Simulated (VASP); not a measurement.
# InB (Fm-3m) in VASP: a series of runs

The runs below take InB through single point, with r2SCAN.

All numbers are computed with VASP 6.6.1; they aren't measurements. Logs are shortened: lines on timing, memory, paths and dates and some standing lists are left out, and cuts for length are marked.

## Step 1: The cell of the first run

The structure is cubic, space group Fm-3m (No. 225). Conventional cell: a = 5.147 Å, b = 5.147 Å, c = 5.147 Å, α = 90.00°, β = 90.00°, γ = 90.00°. Within 3.4 Å of B (site symmetry m-3m) lie 6 In at 2.57 Å. Within 3.4 Å of In (site symmetry m-3m) lie 6 B at 2.57 Å.

## Step 2: Single point, r2SCAN

POSCAR reads:

```
InB
1.0
    0.0000000000      2.5736410000      2.5736410000
    2.5736410000      0.0000000000      2.5736410000
    2.5736410000      2.5736410000      0.0000000000
B In
1 1
Direct
    0.5000000000      0.5000000000      0.5000000000
    0.0000000000      0.0000000000      0.0000000000
```

INCAR.step1 reads:

```
PREC = Accurate
ENCUT = 550
ISMEAR = -1
SIGMA = 0.1
LREAL = F
LASPH = T
NELM = 120
NBANDS = 15
GGA = PE
ALGO = Normal
EDIFF = 1E-5
LWAVE = T
LCHARG = F
GGA_COMPAT = F
```

INCAR.step2 reads:

```
PREC = Accurate
ENCUT = 550
EDIFF = 1E-6
ISMEAR = -1
SIGMA = 0.1
LREAL = F
LASPH = T
NELM = 120
ALGO = Normal
ISIF = 2
LWAVE = F
LCHARG = F
METAGGA = R2SCAN
LMIXTAU = T
NBANDS = 15
ISTART = 1
GGA_COMPAT = F
```

KPOINTS reads:

```
regular mesh
0
Gamma
  6 6 6
```

Potentials or basis: VASP PAW PBE potentials, release 64 (B, In_d).

Command:

```console
$ cat potpaw_PBE.64/B/POTCAR potpaw_PBE.64/In_d/POTCAR > POTCAR
$ cp INCAR.step1 INCAR
$ mpirun -np 1 vasp_std > vasp.out
$ cp INCAR.step2 INCAR
$ mpirun -np 1 vasp_std > vasp.out
```

OUTCAR:

```text
PREC = Accurate
   ENCUT = 550
   EDIFF = 1E-6
   ISMEAR = -1
   LREAL = F
   LASPH = T
   NELM = 120
   ISIF = 2
   METAGGA = R2SCAN
   ISTART = 1

 ion  position               nearest neighbor table
   1  0.500  0.500  0.500-   2 2.57   2 2.57   2 2.57   2 2.57   2 2.57   2 2.57
   2  0.000  0.000  0.000-   1 2.57   1 2.57   1 2.57   1 2.57   1 2.57   1 2.57

  LATTYP: Found a face centered cubic cell.
 ALAT       =     5.1472820000

  Lattice vectors:

 A1 = (   0.0000000000,   2.5736410000,   2.5736410000)
 A2 = (   2.5736410000,   0.0000000000,   2.5736410000)
 A3 = (   2.5736410000,   2.5736410000,   0.0000000000)

Analysis of symmetry for initial positions (statically):
=====================================================================
 Subroutine PRICEL returns:
 Original cell was already a primitive cell.

 Routine SETGRP: Setting up the symmetry group for a
 face centered cubic supercell.

 Subroutine GETGRP returns: Found 48 space group operations
 (whereof 48 operations were pure point group operations)
 out of a pool of 48 trial point group operations.

The static configuration has the point symmetry O_h .

Analysis of symmetry for dynamics (positions and initial velocities):
=====================================================================
 Subroutine PRICEL returns:
 Original cell was already a primitive cell.

 Routine SETGRP: Setting up the symmetry group for a
 face centered cubic supercell.

 Subroutine GETGRP returns: Found 48 space group operations
 (whereof 48 operations were pure point group operations)
 out of a pool of 48 trial point group operations.

The dynamic configuration has the point symmetry O_h .

 Subroutine INISYM returns: Found 48 space group operations
 (whereof 48 operations are pure point group operations),
 and found     1 'primitive' translations

----------------------------------------------------------------------------------------

                                     Primitive cell

  volume of cell :      34.0937

  direct lattice vectors                    reciprocal lattice vectors
     0.000000000  2.573641000  2.573641000    -0.194277290  0.194277290  0.194277290
     2.573641000  0.000000000  2.573641000     0.194277290 -0.194277290  0.194277290
     2.573641000  2.573641000  0.000000000     0.194277290  0.194277290 -0.194277290

  length of vectors
     3.639678007  3.639678007  3.639678007     0.336498138  0.336498138  0.336498138

  position of ions in fractional coordinates (direct lattice)
     0.500000000  0.500000000  0.500000000
     0.000000000  0.000000000  0.000000000

  ion indices of the primitive-cell ions
   primitive index   ion index
                 1           1
                 2           2

----------------------------------------------------------------------------------------

 KPOINTS: regular mesh

Automatic generation of k-mesh.
 Grid dimensions read from file:
 generate k-points for:    6    6    6

 Generating k-lattice:

  Cartesian coordinates                     Fractional coordinates (reciprocal lattice)
    -0.032379548  0.032379548  0.032379548     0.166666667  0.000000000  0.000000000
     0.032379548 -0.032379548  0.032379548     0.000000000  0.166666667  0.000000000
     0.032379548  0.032379548 -0.032379548     0.000000000  0.000000000  0.166666667

  Length of vectors
     0.056083023  0.056083023  0.056083023

  Shift w.r.t. Gamma in fractional coordinates (k-lattice)
     0.000000000  0.000000000  0.000000000

 Subroutine IBZKPT returns following result:
 ===========================================

 Found     16 irreducible k-points:

 Following reciprocal coordinates:
            Coordinates               Weight
  0.000000  0.000000  0.000000      1.000000
  0.166667  0.000000  0.000000      8.000000
  0.333333  0.000000  0.000000      8.000000
  0.500000  0.000000  0.000000      4.000000
  0.166667  0.166667  0.000000      6.000000
  0.333333  0.166667  0.000000     24.000000
[... 8 lines left out ...]
 -0.333333  0.333333  0.166667     24.000000
 -0.333333  0.500000  0.166667     12.000000
   k-points           NKPTS =     16   k-points in BZ     NKDIM =     16   number of bands    NBANDS=     15
   number of dos      NEDOS =    301   number of ions     NIONS =      2
   total plane-waves  NPLWV =  21952
   dimension x,y,z NGX =    28 NGY =   28 NGZ =   28
   dimension x,y,z NGXF=    56 NGYF=   56 NGZF=   56
   ions per type =               1   1
   NGX,Y,Z   is equivalent  to a cutoff of  12.79, 12.79, 12.79 a.u.
   NGXF,Y,Z  is equivalent  to a cutoff of  25.58, 25.58, 25.58 a.u.
 SYSTEM =  unknown system
   PREC   = accura    normal or accurate (medium, high low for compatibility)
   ISTART =      1    job   : 0-new  1-cont  2-samecut
   ICHARG =      0    charge: 1-file 2-atom 10-const
   ISPIN  =      1    spin polarized calculation?
   LNONCOLLINEAR =      F non collinear calculations
   LSORBIT =      F    spin-orbit coupling
   LASPH  =      T    aspherical Exc in radial PAW
   ENCUT  =  550.0 eV  40.42 Ry    6.36 a.u.   6.96  6.96  6.96*2*pi/ulx,y,z
   NELM   =    120;   NELMIN=  2; NELMDL=  0     # of ELM steps
   EDIFF  = 0.1E-05   stopping-criterion for ELM
   LREAL  =      F    real-space projection
   EDIFFG = 0.1E-04   stopping-criterion for IOM
   NSW    =      0    number of steps for IOM
   IBRION =     -1    ionic relax: 0-MD 1-quasi-New 2-CG
   NFREE  =      0    steps in history (QN), initial steepest desc. (CG)
   ISIF   =      2    stress and relaxation
   ISYM   =      2    0-nonsym 1-usesym 2-fastsym
   POTIM  = 0.5000    time-step for ionic-motion
   TEBEG  =    0.0;   TEEND  =   0.0 temperature during run
   PSTRESS=    0.0 pullay stress
   NELECT =      16.0000    total number of electrons
   NUPDOWN=      -1.0000    fix difference up-down
   EMIN   =  10.00;   EMAX   =-10.00  energy-range for DOS
   EFERMI =   0.00;   METHOD = LEGACY
   ISMEAR =    -1;   SIGMA  =   0.10  broadening in eV -4-tet -1-fermi 0-gaus
   EFERMI_NEDOS =   21; number of points for ismear=-14 and -15
   IALGO  =     38    algorithm
   IMIX   =      4    mixing-type and parameters
     AMIX     =   0.40;   BMIX     =  1.00
     AMIX_MAG =   1.60;   BMIX_MAG =  1.00
  volume/ion in A,a.u.               =      17.05       115.04
  Fermi-wavevector in a.u.,A,eV,Ry     =   1.272204  2.404118 22.021081  1.618504
  Thomas-Fermi vector in A             =   2.405095
   LORBIT       =      0    0 simple, 1 ext, 2 COOP (PROOUT), +10 PAW based schemes
   METAGGA = R2SCAN    functional components
   LHFCALC =     F    Hartree Fock is set to
   AEXX    =    0.0000 exact exchange contribution
   IVDW    =     0    specifies the selected vdW correction
   LEPSILON=     F    determine dielectric tensor
   LRPA    =     F    only Hartree local field effects (RPA)
 non-spin polarized calculation
  energy-cutoff  :      550.00
  volume of cell :       34.09
 maximum number of plane-waves:      1018
   NGX = 13   NGY = 13   NGZ = 13

 number of electron      16.0000008 magnetization

 Free energy of the ion-electron system (eV)
  ---------------------------------------------------
  ext. energy  EPLUGINS =         0.00000000
  ---------------------------------------------------
  free energy    TOTEN  =       -27.67207250 eV

  energy without entropy =      -27.63812621  energy(sigma->0) =      -27.65509936

 E-fermi :   6.6121     XC(G=0): -11.3875

 val. band max:        6.5783345290   @ k =   0.5000   0.3333   0.1667
 cond. band min:       6.7532463701   @ k =   0.5000   0.5000   0.0000
 fundamental gap:      0.1749118411
 Fermi energy:         6.6121052923

 k-point     1 :       0.0000    0.0000    0.0000
  band No.  band energies     occupation
      1      -8.0661      2.00000
      2      -8.0661      2.00000
      3      -8.0661      2.00000
      4      -8.0534      2.00000
      5      -8.0534      2.00000
      6      -4.6422      2.00000
      7       8.2354      0.00000
      8       8.2354      0.00000
      9       8.2354      0.00000
     10      11.9791      0.00000
     11      17.4967      0.00000
     12      17.4967      0.00000
     13      17.4967      0.00000
     14      18.1828      0.00000
     15      18.2400      0.00000

 k-point     2 :       0.1667    0.0000    0.0000
  band No.  band energies     occupation
      1      -8.0850      2.00000
      2      -8.0850      2.00000
      3      -8.0704      2.00000
      4      -8.0259      2.00000
      5      -8.0259      2.00000
      6      -4.1631      2.00000
      7       6.2207      1.96088
      8       8.3241      0.00000
      9       8.3241      0.00000
     10      12.9488      0.00000
     11      15.1420      0.00000
     12      15.9123      0.00000
     13      15.9123      0.00000
     14      17.9635      0.00000
     15      18.6977      0.00000

 k-point     3 :       0.3333    0.0000    0.0000
  band No.  band energies     occupation
      1      -8.1419      2.00000
      2      -8.1419      2.00000
      3      -8.0875      2.00000
      4      -7.9502      2.00000
      5      -7.9502      2.00000
      6      -2.7343      2.00000
      7       2.9007      2.00000
      8       8.6010      0.00000
      9       8.6010      0.00000
     10      12.5227      0.00000
     11      13.6668      0.00000
     12      13.6668      0.00000
     13      14.9286      0.00000
     14      18.7601      0.00000
     15      20.8991      0.00000
[... 199 lines left out ...]
 k-point    15 :      -0.3333    0.3333    0.1667
  band No.  band energies     occupation
      1      -8.2647      2.00000
      2      -8.0929      2.00000
      3      -8.0284      2.00000
      4      -8.0031      2.00000
      5      -7.8884      2.00000
      6       0.3939      2.00000
      7       1.5751      2.00000
      8       4.8402      2.00000
      9       5.4312      1.99999
     10      11.5637      0.00000
     11      13.7027      0.00000
     12      16.3203      0.00000
     13      16.5640      0.00000
     14      20.5545      0.00000
     15      20.9089      0.00000

 k-point    16 :      -0.3333    0.5000    0.1667
  band No.  band energies     occupation
      1      -8.3319      2.00000
      2      -8.1012      2.00000
      3      -8.0327      2.00000
      4      -7.9485      2.00000
      5      -7.8626      2.00000
      6       1.0555      2.00000
      7       2.7754      2.00000
      8       3.3635      2.00000
      9       4.4179      2.00000
     10      10.2435      0.00000
     11      14.5671      0.00000
     12      16.1141      0.00000
     13      17.5010      0.00000
     14      20.0639      0.00000
     15      22.6239      0.00000

------------------------ aborting loop because EDIFF is reached ----------------------------------------

  FORCE on cell =-STRESS in cart. coord.  units (eV):
  Direction    XX          YY          ZZ          XY          YZ          ZX
  --------------------------------------------------------------------------------------
  -------------------------------------------------------------------------------------
  Total       -1.5159274     -1.5159274     -1.5159274     -0.0000000     -0.0000000     -0.0000000
  in kB      -71.2385538    -71.2385538    -71.2385538     -0.0000000     -0.0000000     -0.0000000
  external PRESSURE =     -71.2385538 kB  Pullay stress =       0.0000000 kB

 VOLUME and BASIS-vectors are now :
 -----------------------------------------------------------------------------
  energy-cutoff  :      550.00
  volume of cell :       34.09
      direct lattice vectors                 reciprocal lattice vectors
     0.000000000  2.573641000  2.573641000    -0.194277290  0.194277290  0.194277290
     2.573641000  0.000000000  2.573641000     0.194277290 -0.194277290  0.194277290
     2.573641000  2.573641000  0.000000000     0.194277290  0.194277290 -0.194277290

 POSITION                                       TOTAL-FORCE (eV/Angst)
 -----------------------------------------------------------------------------------
      2.57364      2.57364      2.57364         0.000000      0.000000     -0.000000
      0.00000      0.00000      0.00000        -0.000000     -0.000000      0.000000
 -----------------------------------------------------------------------------------
    total drift:                               -0.000000      0.000000      0.000000

  FREE ENERGIE OF THE ION-ELECTRON SYSTEM (eV)
  ---------------------------------------------------
  free  energy   TOTEN  =       -27.6720725021 eV

  energy  without entropy=      -27.6381262088  energy(sigma->0) =      -27.65509936
```

Wall time 90 s (1 thread of AMD EPYC, shared host); peak memory 0.13 GiB.

Results:

- Free energy: -27.6721 eV
- Pressure: -7.1 GPa
- Band gap on the k mesh: zero (bands 8 and 9 overlap by 4.41 eV)

Levels at points of the mesh, in eV from the Fermi level:
```
           k point  band 4  band 5  band 6  band 7  band 8  band 9  band 10  band 11  band 12  band 13
(0.00, 0.00, 0.00)  -14.67  -14.67  -11.25    1.62    1.62    1.62     5.37    10.88    10.88    10.88
(0.50, 0.00, 0.00)  -14.52  -14.52   -7.53   -6.26    2.21    2.21     5.47     6.10     6.10     8.32
(0.50, 0.50, 0.00)  -14.47  -14.47   -5.89   -4.51   -1.04   -1.04     0.14     6.21    12.14    12.58
```

Caveat: the cell stands under tension; the PAW data sets were made with another functional, which shifts forces and pressure a little; spin-orbit coupling is left out, which moves the levels of the heavy elements.

## Step 3: Single point, r2SCAN

POSCAR is that of step 2.

INCAR.step1 reads:

```
SYSTEM = InB
PREC = Accurate
ENCUT = 550
ISMEAR = -5
SIGMA = 0.1
LREAL = .False.
LASPH = .True.
NELM = 120
NBANDS = 15
GGA = PE
ALGO = Normal
EDIFF = 1E-5
LWAVE = .True.
LCHARG = .False.
GGA_COMPAT = .False.
```

INCAR.step2 reads:

```
SYSTEM = InB
PREC = Accurate
ENCUT = 550
EDIFF = 1E-6
ISMEAR = -5
SIGMA = 0.1
LREAL = .False.
LASPH = .True.
NELM = 120
ALGO = Normal
ISIF = 2
LWAVE = .False.
LCHARG = .False.
METAGGA = R2SCAN
LMIXTAU = .True.
NBANDS = 15
ISTART = 1
GGA_COMPAT = .False.
```

KPOINTS reads:

```
regular mesh
0
Gamma
  6 6 6
  0 0 0
```

Potentials or basis: VASP PAW PBE potentials, release 64 (B, In_d).

Command:

```console
$ cat potpaw_PBE.64/B/POTCAR potpaw_PBE.64/In_d/POTCAR > POTCAR
$ cp INCAR.step1 INCAR
$ mpirun -np 1 vasp_std > vasp.out
$ cp INCAR.step2 INCAR
$ mpirun -np 1 vasp_std > vasp.out
```

It took 78 s on 1 thread of AMD EPYC, shared host; peak memory 0.13 GiB.

The run converged. Its results:

```yaml
Free_energy: -27.6530 eV
Pressure: -6.8 GPa
Band_gap_on_the_k_mesh: zero (bands 8 and 9 overlap by 4.41 eV)
```

Levels at points of the mesh, in eV from the Fermi level:
```csv
k point,band 6,band 7,band 8,band 9,band 10,band 11
"(0.00, 0.00, 0.00)",-11.21,1.67,1.67,1.67,5.41,10.93
"(0.50, 0.00, 0.00)",-7.48,-6.21,2.26,2.26,5.52,6.15
"(0.50, 0.50, 0.00)",-5.84,-4.46,-0.99,-0.99,0.19,6.26
```

Caveat: the cell stands under tension; the PAW data sets were made with another functional, which shifts forces and pressure a little; spin-orbit coupling is left out, which moves the levels of the heavy elements; tetrahedron occupations give inexact forces and stress in metals.

## Step 4: Single point, r2SCAN

POSCAR is that of step 3.

INCAR.step1 reads:

```
SYSTEM = InB
PREC = Accurate ; ENCUT = 550
ISMEAR = -1 ; SIGMA = 0.1
LREAL = .False. ; LASPH = .True.
NELM = 120 ; NBANDS = 15
GGA = PE ; ALGO = Normal
EDIFF = 1E-5 ; LWAVE = .True.
LCHARG = .False. ; GGA_COMPAT = .False.
```

INCAR.step2 reads:

```
SYSTEM = InB
PREC = Accurate ; ENCUT = 550
EDIFF = 1E-6 ; ISMEAR = -1
SIGMA = 0.1 ; LREAL = .False.
LASPH = .True. ; NELM = 120
ALGO = Normal ; ISIF = 2
LWAVE = .False. ; LCHARG = .False.
METAGGA = R2SCAN ; LMIXTAU = .True.
NBANDS = 15 ; ISTART = 1
GGA_COMPAT = .False.
```

KPOINTS reads:

```
Automatic mesh
0
Gamma
  6 6 6
  0 0 0
```

Command:

```console
$ cat potpaw_PBE.64/B/POTCAR potpaw_PBE.64/In_d/POTCAR > POTCAR
$ cp INCAR.step1 INCAR
$ mpirun -np 1 vasp_std > vasp.out
$ cp INCAR.step2 INCAR
$ mpirun -np 1 vasp_std > vasp.out
```

It took 79 s on 1 thread of AMD EPYC, shared host; peak memory 0.13 GiB.

The run converged. Its results:

```yaml
Free_energy: -27.6721 eV
Pressure: -7.1 GPa
Band_gap_on_the_k_mesh: zero (bands 8 and 9 overlap by 4.41 eV)
```

Levels at points of the mesh, in eV from the Fermi level:
```tsv
k point	band 5	band 6	band 7	band 8	band 9	band 10	band 11	band 12
(0.00, 0.00, 0.00)	-14.67	-11.25	1.62	1.62	1.62	5.37	10.88	10.88
(0.50, 0.00, 0.00)	-14.52	-7.53	-6.26	2.21	2.21	5.47	6.10	6.10
(0.50, 0.50, 0.00)	-14.47	-5.89	-4.51	-1.04	-1.04	0.14	6.21	12.14
```

Caveat: the cell stands under tension; the PAW data sets were made with another functional, which shifts forces and pressure a little; spin-orbit coupling is left out, which moves the levels of the heavy elements.

The gap in the log of VASP goes by the Fermi energy; the results here count the filled bands.